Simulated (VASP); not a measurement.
# Mg2CdO3 (P-4m2) in VASP: single point with PBE

Aim: the single point of Mg2CdO3 with PBE.

Program: VASP 6.6.1. These are calculated values, not measurements. Logs are shortened: lines on timing, memory, paths and dates and some standing lists are left out, and cuts for length are marked.

## Step 1: The cell of the first run

The structure is tetragonal, space group P-4m2 (No. 115). The conventional cell has a = 3.596 Å, b = 3.596 Å, c = 6.243 Å, α = 90.00°, β = 90.00°, γ = 90.00°. Within 2.6 Å of Mg (site symmetry 2mm) lie 5 O at 1.98 to 2.23 Å and 1 Mg at 2.28 Å. Cd (site symmetry -4m2) has 8 O at 2.54 to 3.44 Å and 8 Mg at 3.22 Å and 4 Cd at 3.60 Å within 3.6 Å. O (site symmetry -4m2) has 2 Mg at 1.98 Å and 4 Cd at 2.54 Å within 2.6 Å. O (site symmetry 2mm) has 4 Mg at 2.03 to 2.23 Å and 4 O at 2.57 Å within 2.7 Å.

The cell was generated, and may not be a known phase.

## Step 2: Single point, PBE

INCAR reads:

```
SYSTEM = Mg2CdO3
ALGO = Normal ; EDIFF = 1E-6
ENCUT = 600 ; GGA = PE
GGA_COMPAT = .False. ; ISIF = 2
ISMEAR = 0 ; LASPH = .True.
LCHARG = .False. ; LREAL = .False.
LWAVE = .False. ; NBANDS = 26
NELM = 120 ; PREC = Accurate
SIGMA = 0.15
```

KPOINTS reads:

```
k-points
0
Gamma
  3 3 2
  0 0 0
```

POSCAR reads:

```
Mg2CdO3
1.0
    3.5962515967      0.0000000000      0.0000000000
    0.0000000000      3.5962515967      0.0000000000
    0.0000000000      0.0000000000      6.2427366569
Mg Cd O
2 1 3
Direct
    0.5000000000      0.5000000000      0.3176923345
    0.5000000000      0.5000000000      0.6823076655
    0.0000000000      0.0000000000      0.0000000000
    0.5000000000      0.5000000000      0.0000000000
    0.0000000000      0.5000000000      0.5302957562
    0.5000000000      0.0000000000      0.4697042438
```

Potentials or basis: VASP PAW PBE potentials, release 64 (Mg, Cd, O).

Launch:

```console
$ cat potpaw_PBE.64/Mg/POTCAR potpaw_PBE.64/Cd/POTCAR potpaw_PBE.64/O/POTCAR > POTCAR
$ mpirun -np 1 vasp_std > vasp.out
```

OUTCAR:

```text
SYSTEM = Mg2CdO3
   EDIFF = 1E-6
   ENCUT = 600
   GGA = PE
   ISIF = 2
   ISMEAR = 0
   LASPH = .True.
   LREAL = .False.
   NELM = 120
   PREC = Accurate

 ion  position               nearest neighbor table
   1  0.500  0.500  0.318-   4 1.98   6 2.03   6 2.03   5 2.23   5 2.23   2 2.28   3 3.22   3 3.22
                             3 3.22   3 3.22
   2  0.500  0.500  0.682-   4 1.98   5 2.03   5 2.03   6 2.23   6 2.23   1 2.28   3 3.22   3 3.22
                             3 3.22   3 3.22
   3  0.000  0.000  0.000-   4 2.54   4 2.54   4 2.54   4 2.54   2 3.22   2 3.22   1 3.22   2 3.22
                             1 3.22   1 3.22   2 3.22   1 3.22
   4  0.500  0.500  0.000-   1 1.98   2 1.98   3 2.54   3 2.54   3 2.54   3 2.54
   5  0.000  0.500  0.530-   2 2.03   2 2.03   1 2.23   1 2.23
   6  0.500  0.000  0.470-   1 2.03   1 2.03   2 2.23   2 2.23

  LATTYP: Found a simple tetragonal cell.
 ALAT       =     3.5962515967
 C/A-ratio  =     1.7359009761

  Lattice vectors:

 A1 = (   3.5962515967,   0.0000000000,   0.0000000000)
 A2 = (   0.0000000000,   3.5962515967,   0.0000000000)
 A3 = (   0.0000000000,   0.0000000000,   6.2427366569)

Analysis of symmetry for initial positions (statically):
=====================================================================
 Subroutine PRICEL returns:
 Original cell was already a primitive cell.

 Routine SETGRP: Setting up the symmetry group for a
 simple tetragonal supercell.

 Subroutine GETGRP returns: Found  8 space group operations
 (whereof  8 operations were pure point group operations)
 out of a pool of 16 trial point group operations.

The static configuration has the point symmetry D_2d.

Analysis of symmetry for dynamics (positions and initial velocities):
=====================================================================
 Subroutine PRICEL returns:
 Original cell was already a primitive cell.

 Routine SETGRP: Setting up the symmetry group for a
 simple tetragonal supercell.

 Subroutine GETGRP returns: Found  8 space group operations
 (whereof  8 operations were pure point group operations)
 out of a pool of 16 trial point group operations.

The dynamic configuration has the point symmetry D_2d.

 Subroutine INISYM returns: Found  8 space group operations
 (whereof  8 operations are pure point group operations),
 and found     1 'primitive' translations

----------------------------------------------------------------------------------------

                                     Primitive cell

  volume of cell :      80.7375

  direct lattice vectors                    reciprocal lattice vectors
     3.596251597  0.000000000  0.000000000     0.278067308  0.000000000  0.000000000
     0.000000000  3.596251597  0.000000000     0.000000000  0.278067308  0.000000000
     0.000000000  0.000000000  6.242736657     0.000000000  0.000000000  0.160186158

  length of vectors
     3.596251597  3.596251597  6.242736657     0.278067308  0.278067308  0.160186158

  position of ions in fractional coordinates (direct lattice)
     0.500000000  0.500000000  0.317692335
     0.500000000  0.500000000  0.682307665
     0.000000000  0.000000000  0.000000000
     0.500000000  0.500000000  0.000000000
     0.000000000  0.500000000  0.530295756
     0.500000000  0.000000000  0.469704244

  ion indices of the primitive-cell ions
   primitive index   ion index
                 1           1
                 2           2
                 3           3
                 4           4
                 5           5
                 6           6

----------------------------------------------------------------------------------------

 KPOINTS: k-points

Automatic generation of k-mesh.
 Grid dimensions read from file:
 generate k-points for:    3    3    2

 Generating k-lattice:

  Cartesian coordinates                     Fractional coordinates (reciprocal lattice)
     0.092689103  0.000000000  0.000000000     0.333333333  0.000000000  0.000000000
     0.000000000  0.092689103  0.000000000     0.000000000  0.333333333  0.000000000
     0.000000000  0.000000000  0.080093079     0.000000000  0.000000000  0.500000000

  Length of vectors
     0.092689103  0.092689103  0.080093079

  Shift w.r.t. Gamma in fractional coordinates (k-lattice)
     0.000000000  0.000000000  0.000000000

 Subroutine IBZKPT returns following result:
 ===========================================

 Found      6 irreducible k-points:

 Following reciprocal coordinates:
            Coordinates               Weight
  0.000000  0.000000  0.000000      1.000000
  0.333333  0.000000  0.000000      4.000000
  0.333333  0.333333  0.000000      4.000000
  0.000000  0.000000  0.500000      1.000000
  0.333333  0.000000  0.500000      4.000000
  0.333333  0.333333  0.500000      4.000000
   k-points           NKPTS =      6   k-points in BZ     NKDIM =      6   number of bands    NBANDS=     26
   number of dos      NEDOS =    301   number of ions     NIONS =      6
   total plane-waves  NPLWV =  45000
   dimension x,y,z NGX =    30 NGY =   30 NGZ =   50
   dimension x,y,z NGXF=    60 NGYF=   60 NGZF=  100
   ions per type =               2   1   3
   NGX,Y,Z   is equivalent  to a cutoff of  13.87, 13.87, 13.32 a.u.
   NGXF,Y,Z  is equivalent  to a cutoff of  27.74, 27.74, 26.63 a.u.
 SYSTEM =  Mg2CdO3
   PREC   = accura    normal or accurate (medium, high low for compatibility)
   ISTART =      0    job   : 0-new  1-cont  2-samecut
   ICHARG =      2    charge: 1-file 2-atom 10-const
   ISPIN  =      1    spin polarized calculation?
   LNONCOLLINEAR =      F non collinear calculations
   LSORBIT =      F    spin-orbit coupling
   LASPH  =      T    aspherical Exc in radial PAW
   ENCUT  =  600.0 eV  44.10 Ry    6.64 a.u.   7.18  7.18 12.47*2*pi/ulx,y,z
   NELM   =    120;   NELMIN=  2; NELMDL= -5     # of ELM steps
   EDIFF  = 0.1E-05   stopping-criterion for ELM
   LREAL  =      F    real-space projection
   EDIFFG = 0.1E-04   stopping-criterion for IOM
   NSW    =      0    number of steps for IOM
   IBRION =     -1    ionic relax: 0-MD 1-quasi-New 2-CG
   NFREE  =      0    steps in history (QN), initial steepest desc. (CG)
   ISIF   =      2    stress and relaxation
   ISYM   =      2    0-nonsym 1-usesym 2-fastsym
   POTIM  = 0.5000    time-step for ionic-motion
   TEBEG  =    0.0;   TEEND  =   0.0 temperature during run
   PSTRESS=    0.0 pullay stress
   NELECT =      34.0000    total number of electrons
   NUPDOWN=      -1.0000    fix difference up-down
   EMIN   =  10.00;   EMAX   =-10.00  energy-range for DOS
   EFERMI =   0.00;   METHOD = LEGACY
   ISMEAR =     0;   SIGMA  =   0.15  broadening in eV -4-tet -1-fermi 0-gaus
   EFERMI_NEDOS =   21; number of points for ismear=-14 and -15
   IALGO  =     38    algorithm
   IMIX   =      4    mixing-type and parameters
     AMIX     =   0.40;   BMIX     =  1.00
     AMIX_MAG =   1.60;   BMIX_MAG =  1.00
  volume/ion in A,a.u.               =      13.46        90.81
  Fermi-wavevector in a.u.,A,eV,Ry     =   1.227089  2.318862 20.486940  1.505748
  Thomas-Fermi vector in A             =   2.362066
   LORBIT       =      0    0 simple, 1 ext, 2 COOP (PROOUT), +10 PAW based schemes
   GGA     = PE    functional components
   LHFCALC =     F    Hartree Fock is set to
   AEXX    =    0.0000 exact exchange contribution
   IVDW    =     0    specifies the selected vdW correction
   LEPSILON=     F    determine dielectric tensor
   LRPA    =     F    only Hartree local field effects (RPA)
 non-spin polarized calculation
 Gauss-broadening in eV      SIGMA  =   0.15
  energy-cutoff  :      600.00
  volume of cell :       80.74
 maximum number of plane-waves:      2718
 NGX is ok and might be reduce to    30

 number of electron      33.9999993 magnetization

 Free energy of the ion-electron system (eV)
  ---------------------------------------------------
  ext. energy  EPLUGINS =         0.00000000
  ---------------------------------------------------
  free energy    TOTEN  =       -26.45025904 eV

  energy without entropy =      -26.41429812  energy(sigma->0) =      -26.43227858

 E-fermi :   2.7461     XC(G=0): -10.0869

 val. band max:        2.7351387965   @ k =   0.3333   0.3333   0.5000
 cond. band min:       2.8964561570   @ k =   0.3333   0.3333   0.0000
 fundamental gap:      0.1613173605
 Fermi energy:         2.7461327120

 k-point     1 :       0.0000    0.0000    0.0000
  band No.  band energies     occupation
      1     -16.1275      2.00000
      2     -14.9359      2.00000
      3     -13.1096      2.00000
      4      -6.5288      2.00000
      5      -6.3191      2.00000
      6      -6.3191      2.00000
[... 18 lines left out ...]
     25      12.1623      0.00000
     26      12.1623      0.00000

 k-point     2 :       0.3333    0.0000    0.0000
  band No.  band energies     occupation
      1     -15.9781      2.00000
      2     -14.4940      2.00000
      3     -13.5714      2.00000
      4      -6.5965      2.00000
      5      -6.5247      2.00000
      6      -6.4856      2.00000
[... 18 lines left out ...]
     25      12.8721      0.00000
     26      13.9674      0.00000

 k-point     3 :       0.3333    0.3333    0.0000
  band No.  band energies     occupation
      1     -15.9332      2.00000
      2     -14.2042      2.00000
      3     -13.7304      2.00000
      4      -6.4720      2.00000
      5      -6.4315      2.00000
      6      -6.4285      2.00000
[... 18 lines left out ...]
     25      12.1463      0.00000
     26      12.9157      0.00000

 k-point     4 :       0.0000    0.0000    0.5000
  band No.  band energies     occupation
      1     -16.1078      2.00000
      2     -14.9631      2.00000
      3     -13.1073      2.00000
      4      -6.5320      2.00000
      5      -6.3287      2.00000
      6      -6.3206      2.00000
[... 18 lines left out ...]
     25      13.2112      0.00000
     26      13.2112      0.00000

 k-point     5 :       0.3333    0.0000    0.5000
  band No.  band energies     occupation
      1     -15.9683      2.00000
      2     -14.5073      2.00000
      3     -13.5712      2.00000
      4      -6.5976      2.00000
      5      -6.5054      2.00000
      6      -6.4854      2.00000
[... 18 lines left out ...]
     25      13.4868      0.00000
     26      13.7582      0.00000

 k-point     6 :       0.3333    0.3333    0.5000
  band No.  band energies     occupation
      1     -15.9286      2.00000
      2     -14.2095      2.00000
      3     -13.7301      2.00000
      4      -6.4580      2.00000
      5      -6.4296      2.00000
      6      -6.4176      2.00000
[... 18 lines left out ...]
     25      13.0273      0.00000
     26      13.3247      0.00000

------------------------ aborting loop because EDIFF is reached ----------------------------------------

  FORCE on cell =-STRESS in cart. coord.  units (eV):
  Direction    XX          YY          ZZ          XY          YZ          ZX
  --------------------------------------------------------------------------------------
  -------------------------------------------------------------------------------------
  Total       -0.3030105     -0.3030105     -0.3990924      0.0000000      0.0000000      0.0000000
  in kB       -6.0130268     -6.0130268     -7.9197033      0.0000000      0.0000000      0.0000000
  external PRESSURE =      -6.6485856 kB  Pullay stress =       0.0000000 kB

 VOLUME and BASIS-vectors are now :
 -----------------------------------------------------------------------------
  energy-cutoff  :      600.00
  volume of cell :       80.74
      direct lattice vectors                 reciprocal lattice vectors
     3.596251597  0.000000000  0.000000000     0.278067308  0.000000000  0.000000000
     0.000000000  3.596251597  0.000000000     0.000000000  0.278067308  0.000000000
     0.000000000  0.000000000  6.242736657     0.000000000  0.000000000  0.160186158

 POSITION                                       TOTAL-FORCE (eV/Angst)
 -----------------------------------------------------------------------------------
      1.79813      1.79813      1.98327         0.000000     -0.000000     -0.003033
      1.79813      1.79813      4.25947         0.000000     -0.000000      0.003033
      0.00000      0.00000      0.00000        -0.000000     -0.000000      0.000000
      1.79813      1.79813      0.00000         0.000000      0.000000      0.000000
      0.00000      1.79813      3.31050         0.000000     -0.000000      0.071384
      1.79813      0.00000      2.93224         0.000000     -0.000000     -0.071384
 -----------------------------------------------------------------------------------
    total drift:                                0.000000      0.000000     -0.000000

  FREE ENERGIE OF THE ION-ELECTRON SYSTEM (eV)
  ---------------------------------------------------
  free  energy   TOTEN  =       -26.4502590368 eV

  energy  without entropy=      -26.4142981217  energy(sigma->0) =      -26.43227858
```

Run time: 15 s. Hardware: 1 thread of Intel Xeon 8481C, shared host; peak memory 0.21 GiB.

What came out:

```
Free energy            : -26.4503 eV
Pressure               : -0.7 GPa
Largest force          : 0.071 eV/Å
Band gap on the k mesh : zero (bands 17 and 18 overlap by 0.38 eV)
```

Forces on the atoms (eV/Å):
```
Mg   0.000  0.000 -0.003
Mg   0.000  0.000  0.003
Cd   0.000  0.000  0.000
O    0.000  0.000  0.000
O    0.000  0.000  0.071
O    0.000  0.000 -0.071
```

Stress tensor (GPa, compression positive):
```
-0.60  0.00  0.00
 0.00 -0.60  0.00
 0.00  0.00 -0.79
```

Caveat: the k points lie up to 0.58 Å⁻¹ apart; semilocal functionals underestimate gaps, and a narrow one can read as zero.

The gap in the log of VASP goes by the Fermi energy; the results here count the filled bands.